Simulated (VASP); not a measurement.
# Li (Im-3m) in VASP: a series of runs

Aim: see how the results for Li move with the level of theory and the settings. Levels: B3LYP, PBEsol-based screened hybrid with 25 % exact exchange, PBEsol-based global hybrid with 25 % exact exchange. Tasks: single point.

Program: VASP 6.6.1. These are calculated values, not measurements. Logs are shortened: lines on timing, memory, paths and dates and some standing lists are left out, and cuts for length are marked.

### 1 The cell of the first run

It takes space group Im-3m (No. 229, cubic). Conventional cell: a = 3.447 Å, b = 3.447 Å, c = 3.447 Å, α = 90.00°, β = 90.00°, γ = 90.00°. Within 3.9 Å of Li (site symmetry m-3m) lie 14 Li at 2.98 to 3.45 Å.

### 2 Single point, B3LYP

The input, POSCAR:

```
Li
1.0
   -1.7232914942      1.7232914942      1.7232914942
    1.7232914942     -1.7232914942      1.7232914942
    1.7232914942      1.7232914942     -1.7232914942
Li
1
Direct
    0.0000000000      0.0000000000      0.0000000000
```

The input, INCAR.step1:

```
PREC = Accurate
ENCUT = 520
EDIFF = 1E-5
ISMEAR = -1
SIGMA = 0.05
LREAL = False
LASPH = True
NELM = 60
ALGO = Normal
ISIF = 2
LWAVE = True
LCHARG = False
NBANDS = 8
GGA = PE
```

The input, INCAR.step2:

```
PREC = Accurate
ENCUT = 520
EDIFF = 1E-6
ISMEAR = -1
SIGMA = 0.05
LREAL = False
LASPH = True
NELM = 60
ALGO = Normal
ISIF = 2
LWAVE = False
LCHARG = False
GGA = B3
LHFCALC = True
AEXX = 0.2
AGGAX = 0.72
AGGAC = 0.81
ALDAC = 0.19
PRECFOCK = Normal
NBANDS = 8
ISTART = 1
```

The input, KPOINTS:

```
Automatic mesh
0
Gamma
  6 6 6
```

Potentials or basis: VASP PAW PBE potentials, release 64 (Li_sv).

Started as:

```sh
$ cat potpaw_PBE.64/Li_sv/POTCAR > POTCAR
$ cp INCAR.step1 INCAR
$ mpirun -np 1 vasp_std > vasp.out
$ cp INCAR.step2 INCAR
$ mpirun -np 1 vasp_std > vasp.out
```

OUTCAR:

```text
PREC = Accurate
   ENCUT = 520
   EDIFF = 1E-6
   ISMEAR = -1
   LREAL = False
   LASPH = True
   NELM = 60
   ISIF = 2
   GGA = B3
   LHFCALC = True
   AEXX = 0.2
   PRECFOCK = Normal
   ISTART = 1

 ion  position               nearest neighbor table
   1  0.000  0.000  0.000-

  LATTYP: Found a body centered cubic cell.
 ALAT       =     3.4465829884

  Lattice vectors:

 A1 = (  -1.7232914942,   1.7232914942,   1.7232914942)
 A2 = (   1.7232914942,  -1.7232914942,   1.7232914942)
 A3 = (   1.7232914942,   1.7232914942,  -1.7232914942)

Analysis of symmetry for initial positions (statically):
=====================================================================
 Subroutine PRICEL returns:
 Original cell was already a primitive cell.

 Routine SETGRP: Setting up the symmetry group for a
 body centered cubic supercell.

 Subroutine GETGRP returns: Found 48 space group operations
 (whereof 48 operations were pure point group operations)
 out of a pool of 48 trial point group operations.

The static configuration has the point symmetry O_h .

Analysis of symmetry for dynamics (positions and initial velocities):
=====================================================================
 Subroutine PRICEL returns:
 Original cell was already a primitive cell.

 Routine SETGRP: Setting up the symmetry group for a
 body centered cubic supercell.

 Subroutine GETGRP returns: Found 48 space group operations
 (whereof 48 operations were pure point group operations)
 out of a pool of 48 trial point group operations.

The dynamic configuration has the point symmetry O_h .

 Subroutine INISYM returns: Found 48 space group operations
 (whereof 48 operations are pure point group operations),
 and found     1 'primitive' translations

----------------------------------------------------------------------------------------

                                     Primitive cell

  volume of cell :      20.4709

  direct lattice vectors                    reciprocal lattice vectors
    -1.723291494  1.723291494  1.723291494     0.000000000  0.290142441  0.290142441
     1.723291494 -1.723291494  1.723291494     0.290142441  0.000000000  0.290142441
     1.723291494  1.723291494 -1.723291494     0.290142441  0.290142441  0.000000000

  length of vectors
     2.984828424  2.984828424  2.984828424     0.410323375  0.410323375  0.410323375

  position of ions in fractional coordinates (direct lattice)
     0.000000000  0.000000000  0.000000000

  ion indices of the primitive-cell ions
   primitive index   ion index
                 1           1

----------------------------------------------------------------------------------------

 KPOINTS: Automatic mesh

Automatic generation of k-mesh.
 Grid dimensions read from file:
 generate k-points for:    6    6    6

 Generating k-lattice:

  Cartesian coordinates                     Fractional coordinates (reciprocal lattice)
     0.000000000  0.048357073  0.048357073     0.166666667  0.000000000  0.000000000
     0.048357073  0.000000000  0.048357073     0.000000000  0.166666667  0.000000000
     0.048357073  0.048357073  0.000000000     0.000000000  0.000000000  0.166666667

  Length of vectors
     0.068387229  0.068387229  0.068387229

  Shift w.r.t. Gamma in fractional coordinates (k-lattice)
     0.000000000  0.000000000  0.000000000

 Subroutine IBZKPT returns following result:
 ===========================================

 Found     16 irreducible k-points:

 Following reciprocal coordinates:
            Coordinates               Weight
  0.000000  0.000000  0.000000      1.000000
  0.166667  0.000000  0.000000     12.000000
  0.333333  0.000000  0.000000     12.000000
  0.500000  0.000000  0.000000      6.000000
  0.166667  0.166667  0.000000     24.000000
  0.333333  0.166667  0.000000     48.000000
[... 8 lines left out ...]
  0.500000  0.500000  0.333333     12.000000
  0.500000  0.500000  0.500000      1.000000
   k-points           NKPTS =     16   k-points in BZ     NKDIM =    216   number of bands    NBANDS=      8
   number of dos      NEDOS =    301   number of ions     NIONS =      1
   total plane-waves  NPLWV =  13824
   dimension x,y,z NGX =    24 NGY =   24 NGZ =   24
   dimension x,y,z NGXF=    48 NGYF=   48 NGZF=   48
   ions per type =               1
   NGX,Y,Z   is equivalent  to a cutoff of  13.37, 13.37, 13.37 a.u.
   NGXF,Y,Z  is equivalent  to a cutoff of  26.73, 26.73, 26.73 a.u.
 SYSTEM =  unknown system
   PREC   = accura    normal or accurate (medium, high low for compatibility)
   ISTART =      1    job   : 0-new  1-cont  2-samecut
   ICHARG =      0    charge: 1-file 2-atom 10-const
   ISPIN  =      1    spin polarized calculation?
   LNONCOLLINEAR =      F non collinear calculations
   LSORBIT =      F    spin-orbit coupling
   LASPH  =      T    aspherical Exc in radial PAW
   ENCUT  =  520.0 eV  38.22 Ry    6.18 a.u.   5.55  5.55  5.55*2*pi/ulx,y,z
   NELM   =     60;   NELMIN=  2; NELMDL=  0     # of ELM steps
   EDIFF  = 0.1E-05   stopping-criterion for ELM
   LREAL  =      F    real-space projection
   EDIFFG = 0.1E-04   stopping-criterion for IOM
   NSW    =      0    number of steps for IOM
   IBRION =     -1    ionic relax: 0-MD 1-quasi-New 2-CG
   NFREE  =      0    steps in history (QN), initial steepest desc. (CG)
   ISIF   =      2    stress and relaxation
   ISYM   =      3    0-nonsym 1-usesym 2-fastsym
   POTIM  = 0.5000    time-step for ionic-motion
   TEBEG  =    0.0;   TEEND  =   0.0 temperature during run
   PSTRESS=    0.0 pullay stress
   NELECT =       3.0000    total number of electrons
   NUPDOWN=      -1.0000    fix difference up-down
   EMIN   =  10.00;   EMAX   =-10.00  energy-range for DOS
   EFERMI =   0.00;   METHOD = LEGACY
   ISMEAR =    -1;   SIGMA  =   0.05  broadening in eV -4-tet -1-fermi 0-gaus
   EFERMI_NEDOS =   21; number of points for ismear=-14 and -15
   IALGO  =     38    algorithm
   IMIX   =      1    mixing-type and parameters
     AMIX     =   0.40;   BMIX     =  1.00
     AMIX_MAG =   1.60;   BMIX_MAG =  1.00
  volume/ion in A,a.u.               =      20.47       138.14
  Fermi-wavevector in a.u.,A,eV,Ry     =   0.863117  1.631055 10.135953  0.744972
  Thomas-Fermi vector in A             =   1.981020
   LORBIT       =      0    0 simple, 1 ext, 2 COOP (PROOUT), +10 PAW based schemes
   GGA     = B3    functional components
   LHFCALC =     T    Hartree Fock is set to
   PRECFOCK=normal    Normal, Fast or Accurate (Low or Medium for compatibility)
   ENCUT4O =  -1.0   cutoff for four orbital integrals eV
   NKREDX  =     1    reduce k-point grid by
   NKREDY  =     1    reduce k-point grid by
   NKREDZ  =     1    reduce k-point grid by
   AEXX    =    0.2000 exact exchange contribution
   HFSCREEN=    0.0000 screening length (either q_TF or 0.3 A-1)
   HFSCREENC=   0.0000 screening length for correlation (either q_TF or 0.3 A-1)
   ENCUTFOCK=  -1.0 apply spherical cutoff to Coloumb kernel
   IVDW    =     0    specifies the selected vdW correction
   LEPSILON=     F    determine dielectric tensor
   LRPA    =     F    only Hartree local field effects (RPA)
 non-spin polarized calculation
  energy-cutoff  :      520.00
  volume of cell :       20.47
 maximum number of plane-waves:       586
 NGX is ok and might be reduce to    24

 number of electron       2.9999997 magnetization

 Free energy of the ion-electron system (eV)
  ---------------------------------------------------
  ext. energy  EPLUGINS =         0.00000000
  ---------------------------------------------------
  free energy    TOTEN  =        -1.77184784 eV

  energy without entropy =       -1.75661731  energy(sigma->0) =       -1.76423258

 E-fermi :   0.9010     XC(G=0):  -5.6390

 val. band max:        0.1346723719   @ k =   0.1667   0.1667   0.1667
 cond. band min:       0.9135923615   @ k =   0.3333   0.1667   0.0000
 fundamental gap:      0.7789199896
 Fermi energy:         0.9010255367

 k-point     1 :       0.0000    0.0000    0.0000
  band No.  band energies     occupation
      1     -49.5953      2.00000
      2      -3.6774      2.00000
      3      16.0260      0.00000
      4      16.0260      0.00000
      5      16.0260      0.00000
      6      21.0473      0.00000
      7      21.0473      0.00000
      8      21.0473      0.00000

 k-point     2 :       0.1667    0.0000    0.0000
  band No.  band energies     occupation
      1     -49.5905      2.00000
      2      -3.0530      2.00000
      3      12.8989      0.00000
      4      14.3286      0.00000
      5      15.2363      0.00000
      6      18.1011      0.00000
      7      18.4584      0.00000
      8      20.8227      0.00000

 k-point     3 :       0.3333    0.0000    0.0000
  band No.  band energies     occupation
      1     -49.5808      2.00000
      2      -1.1475      2.00000
      3       7.7567      0.00000
      4      12.5177      0.00000
      5      13.9056      0.00000
      6      15.9932      0.00000
      7      18.4078      0.00000
      8      22.1756      0.00000

 k-point     4 :       0.5000    0.0000    0.0000
  band No.  band energies     occupation
      1     -49.5762      2.00000
      2       1.4029      0.00009
      3       4.5874      0.00000
      4      11.8751      0.00000
      5      13.3601      0.00000
      6      15.2864      0.00000
      7      18.7302      0.00000
      8      24.0797      0.00000

 k-point     5 :       0.1667    0.1667    0.0000
  band No.  band energies     occupation
      1     -49.5832      2.00000
      2      -1.7771      2.00000
      3      10.0227      0.00000
      4      11.1608      0.00000
      5      13.4391      0.00000
      6      18.3418      0.00000
      7      18.8784      0.00000
      8      21.7382      0.00000
[... 89 lines left out ...]
 k-point    14 :      -0.3333    0.3333    0.3333
  band No.  band energies     occupation
      1     -49.5706      2.00000
      2       1.9621      0.00000
      3       8.4076      0.00000
      4       8.4076      0.00000
      5      10.7904      0.00000
      6      13.9374      0.00000
      7      17.6695      0.00000
      8      24.6946      0.00000

 k-point    15 :       0.5000    0.5000    0.3333
  band No.  band energies     occupation
      1     -49.5674      2.00000
      2       4.4085      0.00000
      3       5.8669      0.00000
      4       7.7256      0.00000
      5      11.3716      0.00000
      6      13.3111      0.00000
      7      15.2821      0.00000
      8      24.8205      0.00000

 k-point    16 :       0.5000    0.5000    0.5000
  band No.  band energies     occupation
      1     -49.5646      2.00000
      2       7.0399      0.00000
      3       7.0399      0.00000
      4       7.0399      0.00000
      5       9.3502      0.00000
      6       9.3502      0.00000
      7      15.0964      0.00000
      8      30.0933      0.00000

------------------------ aborting loop because EDIFF is reached ----------------------------------------

  FORCE on cell =-STRESS in cart. coord.  units (eV):
  Direction    XX          YY          ZZ          XY          YZ          ZX
  --------------------------------------------------------------------------------------
  -------------------------------------------------------------------------------------
  Total       -0.0038208     -0.0038208     -0.0038208      0.0000000      0.0000000     -0.0000000
  in kB       -0.2990387     -0.2990387     -0.2990387      0.0000000      0.0000000     -0.0000000
  external PRESSURE =      -0.2990387 kB  Pullay stress =       0.0000000 kB

 VOLUME and BASIS-vectors are now :
 -----------------------------------------------------------------------------
  energy-cutoff  :      520.00
  volume of cell :       20.47
      direct lattice vectors                 reciprocal lattice vectors
    -1.723291494  1.723291494  1.723291494     0.000000000  0.290142441  0.290142441
     1.723291494 -1.723291494  1.723291494     0.290142441  0.000000000  0.290142441
     1.723291494  1.723291494 -1.723291494     0.290142441  0.290142441  0.000000000

 POSITION                                       TOTAL-FORCE (eV/Angst)
 -----------------------------------------------------------------------------------
      0.00000      0.00000      0.00000         0.000000     -0.000000     -0.000000
 -----------------------------------------------------------------------------------
    total drift:                                0.000000     -0.000000     -0.000000

  FREE ENERGIE OF THE ION-ELECTRON SYSTEM (eV)
  ---------------------------------------------------
  free  energy   TOTEN  =        -1.7718478429 eV

  energy  without entropy=       -1.7566173143  energy(sigma->0) =       -1.76423258
```

It took 46 s on 1 thread of Intel Xeon Platinum 8375C at 2.90GHz (Ice Lake), shared host; peak memory 0.13 GiB.

Results:

| Quantity | Value |
| --- | --- |
| Free energy | -1.7718 eV |
| Band gap on the k mesh | zero (an odd number of electrons rules out a gap without spin polarisation) |

Levels at points of the mesh, in eV from the Fermi level:
```csv
k point,band 1,band 2,band 3,band 4,band 5
"(0.00, 0.00, 0.00)",-50.50,-4.58,15.12,15.12,15.12
"(0.50, 0.00, 0.00)",-50.48,0.50,3.69,10.97,12.46
"(0.50, 0.50, 0.50)",-50.47,6.14,6.14,6.14,8.45
```

Caveat: the k points lie up to 0.43 Å⁻¹ apart, too coarse for converged energies and pressures of a metal; the cutoff is under 1.25 times the usual one of these potentials, so pressure, stress and relaxed cells hold a basis-set (Pulay) error; the PAW data sets were made with another functional, which shifts forces and pressure a little.

### 3 Single point, PBEsol-based screened hybrid with 25 % exact exchange

This run uses another cell than the first one, of 20.96 Å³/atom.

The input, POSCAR:

```
Li
1.0
   -1.7367981543      1.7367981543      1.7367981543
    1.7367981543     -1.7367981543      1.7367981543
    1.7367981543      1.7367981543     -1.7367981543
Li
1
Direct
    0.0000000000      0.0000000000      0.0000000000
```

The input, INCAR.step1:

```
SYSTEM = Li
PREC = Accurate
ENCUT = 520
EDIFF = 1E-5
ISMEAR = -1
SIGMA = 0.05
LREAL = .False.
LASPH = .True.
NELM = 100
ALGO = Normal
ISIF = 2
LWAVE = .True.
NBANDS = 8
GGA = PE
```

The input, INCAR.step2:

```
SYSTEM = Li
PREC = Accurate
ENCUT = 520
EDIFF = 1E-6
ISMEAR = -1
SIGMA = 0.05
LREAL = .False.
LASPH = .True.
NELM = 100
ALGO = Normal
ISIF = 2
LWAVE = .False.
LCHARG = .True.
GGA = PS
LHFCALC = .True.
AEXX = 0.25
HFSCREEN = 0.207
PRECFOCK = Normal
LELF = .True.
LVHAR = .True.
NBANDS = 8
ISTART = 1
```

The input, KPOINTS:

```
Automatic mesh
0
Gamma
  6 6 6
  0 0 0
```

Potentials or basis: VASP PAW PBE potentials, release 64 (Li_sv).

Started as:

```sh
$ cat potpaw_PBE.64/Li_sv/POTCAR > POTCAR
$ cp INCAR.step1 INCAR
$ mpirun -np 1 vasp_std > vasp.out
$ cp INCAR.step2 INCAR
$ mpirun -np 1 vasp_std > vasp.out
```

Wall time 61 s (1 thread of Intel Xeon Platinum 8375C at 2.90GHz (Ice Lake), shared host); peak memory 0.23 GiB.

The run converged. Its results:

* Free energy: -1.9806 eV
* Band gap on the k mesh: zero (an odd number of electrons rules out a gap without spin polarisation)

Levels at points of the mesh, in eV from the Fermi level:
```tsv
k point	band 1	band 2	band 3	band 4	band 5	band 6
(0.00, 0.00, 0.00)	-49.88	-4.34	15.06	15.06	15.06	19.64
(0.50, 0.00, 0.00)	-49.86	0.32	3.39	10.82	12.27	13.96
(0.50, 0.50, 0.50)	-49.85	5.94	5.94	5.94	8.10	8.10
```

Caveat: the k points lie up to 0.43 Å⁻¹ apart, too coarse for converged energies and pressures of a metal; the cutoff is under 1.25 times the usual one of these potentials, so pressure, stress and relaxed cells hold a basis-set (Pulay) error; the PAW data sets were made with another functional, which shifts forces and pressure a little.

### 4 Single point, PBEsol-based global hybrid with 25 % exact exchange

This run uses another cell than the first one, of 21.61 Å³/atom.

The input, POSCAR:

```
Li
1.0
   -1.7546500000      1.7546500000      1.7546500000
    1.7546500000     -1.7546500000      1.7546500000
    1.7546500000      1.7546500000     -1.7546500000
Li
1
Direct
    0.0000000000      0.0000000000      0.0000000000
```

The input, INCAR.step1:

```
SYSTEM = Li
  PREC = Accurate
  ENCUT = 520
  EDIFF = 1E-5
  ISMEAR = -1
  SIGMA = 0.05
  LREAL = .False.
  LASPH = .True.
  NELM = 60
  ALGO = Normal
  ISIF = 2
  LWAVE = .True.
  LCHARG = .False.
  GGA = PE
  NBANDS = 8
```

The input, INCAR.step2:

```
SYSTEM = Li
  PREC = Accurate
  ENCUT = 520
  EDIFF = 1E-7
  ISMEAR = -1
  SIGMA = 0.05
  LREAL = .False.
  LASPH = .True.
  NELM = 60
  ALGO = Normal
  ISIF = 2
  LWAVE = .False.
  LCHARG = .False.
  GGA = PS
  LHFCALC = .True.
  AEXX = 0.25
  PRECFOCK = Normal
  ISTART = 1
  NBANDS = 8
```

KPOINTS is that of step 3.

Started as:

```sh
$ cat potpaw_PBE.64/Li_sv/POTCAR > POTCAR
$ cp INCAR.step1 INCAR
$ mpirun -np 1 vasp_std > vasp.out
$ cp INCAR.step2 INCAR
$ mpirun -np 1 vasp_std > vasp.out
```

Run time: 61 s. Hardware: 1 thread of Intel Xeon Platinum 8375C at 2.90GHz (Ice Lake), shared host; peak memory 0.13 GiB.

It converged, with:

```yaml
Free_energy: -2.1229 eV
Band_gap_on_the_k_mesh: zero (an odd number of electrons rules out a gap without spin polarisation)
```

Levels at points of the mesh, in eV from the Fermi level:
```
           k point  band 1  band 2  band 3  band 4
(0.00, 0.00, 0.00)  -50.38   -4.77   15.11   15.11
(0.50, 0.00, 0.00)  -50.36    0.59    3.61   10.97
(0.50, 0.50, 0.50)  -50.35    6.19    6.19    6.19
```

Caveat: the k points lie up to 0.42 Å⁻¹ apart, too coarse for converged energies and pressures of a metal; the cutoff is under 1.25 times the usual one of these potentials, so pressure, stress and relaxed cells hold a basis-set (Pulay) error; the PAW data sets were made with another functional, which shifts forces and pressure a little.

### 5 The runs side by side

| level | cell | share of exact exchange | screening parameter | gap on the mesh (eV) |
| --- | --- | --- | --- | --- |
| B3LYP | a = 2.985 Å, angles 109.5°, 1 atom | 0.2 | - | none |
| PBEsol-based screened hybrid with 25 % exact exchange | a = 3.008 Å, angles 109.5°, 1 atom | 0.25 | 0.207 1/Å | none |
| PBEsol-based global hybrid with 25 % exact exchange | a = 3.039 Å, angles 109.5°, 1 atom | 0.25 | - | none |

Alike in all rows: task single point; potentials or basis VASP PAW PBE potentials, release 64 (Li_sv); no spin polarisation; k mesh 6 × 6 × 6; cutoff (eV) 520; smearing fermi-dirac 0.05 eV.

Caveats: all runs use coarse meshes; the cutoff is under 1.25 times the usual one of these potentials, so pressure, stress and relaxed cells hold a basis-set (Pulay) error; the PAW data sets were made with another functional, which shifts forces and pressure a little.

Total energies depend on the potentials used, so only differences within one code and one set of settings carry meaning.

The gap in the log of VASP goes by the Fermi energy; the results here count the filled bands.